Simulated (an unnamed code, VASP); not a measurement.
# Al2Si: VASP beside the unnamed code

```
CELL_PARAMETERS angstrom
-0.06644 3.09875 3.13307
2.98840 2.94720 0.08512
-3.22767 6.04855 -2.91768
ATOMIC_POSITIONS crystal
Al 0.10164 0.12572 0.63087
Al 0.65299 0.62832 0.13373
Al 0.73754 0.74423 0.74870
Al 0.23008 0.27937 0.23731
Si 0.42513 0.35190 0.87177
Si 0.85263 0.87045 0.37763
```

Change from the starting cell: cell x2, atoms moved at random (sigma 0.1 Å) and cell strained at random (1.5 %), then relaxed without symmetry.

Alike in both runs: task relaxation of cell and atoms; functional PBE; k mesh 6 × 6 × 6; occupations gaussian, width 0.2 eV; no spin polarisation.

```csv
,VASP,unnamed code
version,VASP 6.6.1,unnamed code
potentials or method,"VASP PAW PBE potentials, release 64 (Al, Si), cutoff 600 eV","scalar-relativistic, plane waves, PAW"
valence electrons in the cell,20,20
```

|  | VASP | unnamed code | unnamed code less VASP |
| --- | --- | --- | --- |
| gap on the k mesh at the Fermi level, each at its own relaxed structure (eV) | none | none | - |
| relaxed volume (Å³/atom) | 18.79 | 18.82 | +0.026 |
| relaxed length of the cell vector where the two differ most (Å) | 7.309 | 7.315 | +0.0054 |

A gap of «none» marks a metal or a gap that the smearing closes.

Cost of the runs:

|  | VASP | unnamed code |
| --- | --- | --- |
| wall time | not given | 232 s |
| run on | 1 core | 1 thread |
| processor | AMD EPYC 9R45 (Zen 5) | Arm Neoverse V2 |
| launch command | `mpirun -np 1 vasp_std > vasp.out` | `dft run input.yaml --threads 1 --pin off --max-ram 2048MiB --backend cpu --events-out ev --progress --plain --runs-dir out` |

Each time is that of a single run on a shared host, so it is rough. The unnamed code's time covers its whole relaxation, of 11 steps. The unnamed code was a development build. These times show the scale of the cost.
